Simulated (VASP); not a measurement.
Write the native input for VASP 6.6.1 that does the following.

```
Task                   : single point
Functional             : PBEsol
Potentials or basis    : VASP PAW PBE potentials, release 64 (Co)
Cutoff                 : 520 eV
k mesh                 : 12 × 12 × 7
Occupations            : fermi-dirac, width 0.05 eV
Spin                   : no spin polarisation
Dipole correction      : no
Further INCAR settings : ALGO = Normal; EDIFF = 1e-07; NBANDS = 16
```

The structure of Co lies in POSCAR:

```
Co
1.0
    2.4873648738      0.0000000000      0.0000000000
   -1.2436824369      2.1541211692      0.0000000000
    0.0000000000      0.0000000000      4.0632895034
Co
2
Direct
    0.3333333333      0.6666666667      0.7401390000
    0.6666666667      0.3333333333      0.2598610000
```

These files were run (other wordings do the same):

INCAR

```
SYSTEM = Co
PREC = Accurate
ENCUT = 520
EDIFF = 1E-7
ISMEAR = -1
SIGMA = 0.05
LREAL = .False.
LASPH = .True.
NELM = 80
ALGO = Normal
ISIF = 2
LWAVE = .False.
LCHARG = .True.
GGA = PS
LELF = .True.
LVHAR = .True.
NBANDS = 16
```

KPOINTS

```
Automatic mesh
0
Gamma
  12 12 7
  0 0 0
```

Potentials or basis: VASP PAW PBE potentials, release 64 (Co).

Run with:

```sh
$ cat potpaw_PBE.64/Co/POTCAR > POTCAR
$ mpirun -np 1 vasp_std > vasp.out
```

Results of the run:

```json
{
  "Pressure": "-21.3 GPa",
  "Largest force": "0.523 eV/Å",
  "Band gap on the k mesh": "zero (bands 9 and 10 overlap by 1.31 eV)"
}
```

Caveat: the cell stands under tension; the PAW data sets were made with another functional, which shifts forces and pressure a little; the run has no spin polarisation.

It took 49 s on 1 thread of Intel Xeon 8259CL, on a shared host, peak memory 0.15 GiB.
